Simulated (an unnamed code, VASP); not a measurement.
# Cs2Cu: VASP beside the unnamed code

Contents of INCAR:

```
SYSTEM = Cs2Cu
PREC = Accurate ; ENCUT = 600
EDIFF = 1E-7 ; ISMEAR = 0
SIGMA = 0.1 ; LREAL = .FALSE.
LASPH = .TRUE. ; NELM = 60
ALGO = Fast ; ISIF = 3
LWAVE = .FALSE. ; LCHARG = .FALSE.
GGA = PE ; IBRION = 2
NSW = 90 ; EDIFFG = -0.04
```

KPOINTS

```
regular mesh
0
G
  4 4 4
  0 0 0
```

The input POSCAR:

```
Cs2Cu
1.0
    0.0000000000      4.7116793964      4.7116793964
    4.7116793964      0.0000000000      4.7116793964
    4.7116793964      4.7116793964      0.0000000000
Cs Cu
4 2
Direct
    0.6250000000      0.6250000000      0.6250000000
    0.1250000000      0.6250000000      0.6250000000
    0.6250000000      0.6250000000      0.1250000000
    0.6250000000      0.1250000000      0.6250000000
    0.0000000000      0.0000000000      0.0000000000
    0.2500000000      0.2500000000      0.2500000000
```

Input for the unnamed code:

```yaml
crystal:
  lattice:
    - [0.0, 4.7116793964, 4.7116793964]
    - [4.7116793964, 0.0, 4.7116793964]
    - [4.7116793964, 4.7116793964, 0.0]
  atoms:
    - { symbol: Cs, position: [0.625, 0.625, 0.625] }
    - { symbol: Cs, position: [0.125, 0.625, 0.625] }
    - { symbol: Cs, position: [0.625, 0.625, 0.125] }
    - { symbol: Cs, position: [0.625, 0.125, 0.625] }
    - { symbol: Cu, position: [0.0, 0.0, 0.0] }
    - { symbol: Cu, position: [0.25, 0.25, 0.25] }
basis:
  ecutwfc: 420
kpoints:
  mp_grid: { grid: [4, 4, 4] }
hamiltonian:
  xc: pbe
scf:
  occupations: { method: gaussian, width: 0.1 }
  lower_state_search: "off"
output:
  forces: true
  stress: true
  eigenvalues: true
relax:
  adjacent_minimum: "off"
  f_tol: 0.04
  max_steps: 70
  cell: { stress_tol: 0.4 }
```

Alike in both runs: task relaxation of cell and atoms; functional PBE; k mesh 4 × 4 × 4; occupations gaussian, width 0.1 eV; no spin polarisation.

|  | VASP | unnamed code |
| --- | --- | --- |
| version | VASP 6.6.1 | unnamed code |
| potentials or method | VASP PAW PBE potentials, release 64 (Cs_sv, Cu) | scalar-relativistic, plane waves, PAW |
| plane-wave cutoff (eV) | 600 | 420 |
| valence electrons in the cell | 58 | 74 |

The unnamed code gave:

* gap on the k mesh at the Fermi level, each at its own relaxed structure (eV): none
* relaxed volume (Å³/atom): 65.52
* relaxed length of the cell vector where the two differ most in proportion (Å): 8.223

Q: What did VASP give for the same quantities?

A: gap on the k mesh at the Fermi level, each at its own relaxed structure (eV): none; relaxed volume (Å³/atom): 70.32; relaxed length of the cell vector where the two differ most in proportion (Å): 8.419.

A gap of «none» marks a metal or a gap that the smearing closes. One of these differences is far larger than is usual between the two programs; its cause wasn't traced. VASP's potentials hold 58 valence electrons a cell and the unnamed code's 74, so a difference there can come from the potentials and not from the codes.

Neither program's run includes spin-orbit coupling. Noted on VASP's run: the volume moved by over 15 %.

How long it took:

|  | VASP | unnamed code |
| --- | --- | --- |
| wall time | not given | 41 s |
| run on | 1 core | 1 thread |
| processor | Intel Xeon 6975P-C (Granite Rapids) | AMD EPYC 9B14 (Zen 4) |
| launch command | `mpirun -np 1 vasp_std > vasp.out` | `dft run input.yaml --threads 1 --pin off --max-ram 2560MiB --backend cpu --events-out ev --progress --plain --runs-dir out` |

Each run was timed once on a host shared with other jobs, which can slow it. The unnamed code's time covers its whole relaxation, of 8 steps. The unnamed code was a development build.
